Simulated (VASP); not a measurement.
Wanted: the native input for a VASP 6.6.1 run.

```
Task                   : single point
Functional             : r2SCAN
Potentials or basis    : VASP PAW PBE potentials, release 64 (B, P)
Cutoff                 : 520 eV
k mesh                 : 10 × 10 × 10
Occupations            : gaussian, width 0.01 eV
Spin                   : no spin polarisation
Dipole correction      : no
Further INCAR settings : ALGO = Normal; EDIFF = 1e-06; NBANDS = 11
```

BP:

```
CELL_PARAMETERS angstrom
0.05392 2.25419 2.25419
2.25419 0.05392 2.25419
2.25419 2.25419 0.05392
ATOMIC_POSITIONS crystal
B 0.00107 0.00107 0.00107
P 0.24893 0.24893 0.24893
```

This cell differs from its parent crystal: epitaxial 111 strain -3.0%.

One way to write it, as run:

POSCAR

```
BP
1.0
    0.0539243386      2.2541905375      2.2541905375
    2.2541905375      0.0539243386      2.2541905375
    2.2541905375      2.2541905375      0.0539243386
B P
1 1
Direct
    0.0010681758      0.0010681758      0.0010681758
    0.2489318242      0.2489318242      0.2489318242
```

INCAR.step1

```
  PREC = Accurate
  ENCUT = 520
  ISMEAR = 0
  SIGMA = 0.01
  LREAL = F
  LASPH = T
  NELM = 80
  NBANDS = 11
  GGA = PE
  ALGO = Normal
  EDIFF = 1E-4
  LWAVE = T
  LCHARG = F
```

INCAR.step2

```
  PREC = Accurate
  ENCUT = 520
  EDIFF = 1E-6
  ISMEAR = 0
  SIGMA = 0.01
  LREAL = F
  LASPH = T
  NELM = 80
  ALGO = Normal
  ISIF = 2
  LWAVE = F
  LCHARG = F
  METAGGA = R2SCAN
  LMIXTAU = T
  NBANDS = 11
  ISTART = 1
```

KPOINTS

```
Automatic mesh
0
Gamma
  10 10 10
```

Potentials or basis: VASP PAW PBE potentials, release 64 (B, P).

Command:

```console
$ cat potpaw_PBE.64/B/POTCAR potpaw_PBE.64/P/POTCAR > POTCAR
$ cp INCAR.step1 INCAR
$ mpirun -np 1 vasp_std > vasp.out
$ cp INCAR.step2 INCAR
$ mpirun -np 1 vasp_std > vasp.out
```

Results of the run:

The pressure is 9.9 GPa, the largest force is 0.009 eV/Å and the band gap on the k mesh is 1.16 eV (least direct gap 3.11 eV).

Caveat: the cell differs from its parent crystal (epitaxial 111 strain -3.0%); the cell stands under pressure; the PAW data sets were made with another functional, which shifts forces and pressure a little.

Wall time 80 s on 1 thread of Intel Xeon 8259CL, with other jobs on the host, peak memory 0.16 GiB.
